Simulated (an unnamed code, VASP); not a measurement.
# LaRe: VASP beside the unnamed code

```
La Re
1.0
     3.58355    0.00000    0.00000
     0.00000    3.58355    0.00000
     0.00000    0.00000    3.58355
La Re
1 1
Cartesian
  0.0000 0.0000 0.2000
  1.7918 1.7918 1.7918
```

Alike in both runs: task single point; functional PBE; k mesh 10 × 10 × 10; occupations gaussian, width 0.05 eV; no spin polarisation.

```csv
,VASP,unnamed code
version,VASP 6.6.1,unnamed code
potentials or method,"VASP PAW PBE potentials, release 64 (La, Re)","scalar-relativistic, plane waves, PAW"
plane-wave cutoff (eV),520,420
valence electrons in the cell,18,26
```

The unnamed code gave:

* gap on the k mesh at the Fermi level (eV): none
* pressure (GPa): 0.6
* traceless stress, the component that is largest in VASP (GPa): -0.87
* rms of the force components (eV/Å): 0.416

Task: What did VASP give for the same quantities?

Result: gap on the k mesh at the Fermi level (eV): none; pressure (GPa): 0.4; traceless stress, the component that is largest in VASP (GPa): -0.88; rms of the force components (eV/Å): 0.423.

Atom by atom the forces differ by 0.007 eV/Å (rms over components). A gap of «none» marks a metal or a gap that the smearing closes. VASP's potentials hold 18 valence electrons a cell and the unnamed code's 26, so a difference there can come from the potentials and not from the codes.

Spin-orbit coupling is off throughout.

How long it took:

|  | VASP | unnamed code |
| --- | --- | --- |
| wall time | not given | 4 s |
| run on | 1 core | 2 threads |
| processor | Intel Xeon 6975P-C (Granite Rapids) | Arm Neoverse V2 |
| launch command | `mpirun -np 1 vasp_std > vasp.out` | `dft run input.yaml --threads 2 --pin off --max-ram 2662MiB --backend cpu --events-out ev --progress --plain --runs-dir out` |

Each time is that of a single run on a host shared with other jobs, which can slow it. A time includes anything else that the run computed. The unnamed code was a development build. These times show the scale of the cost.
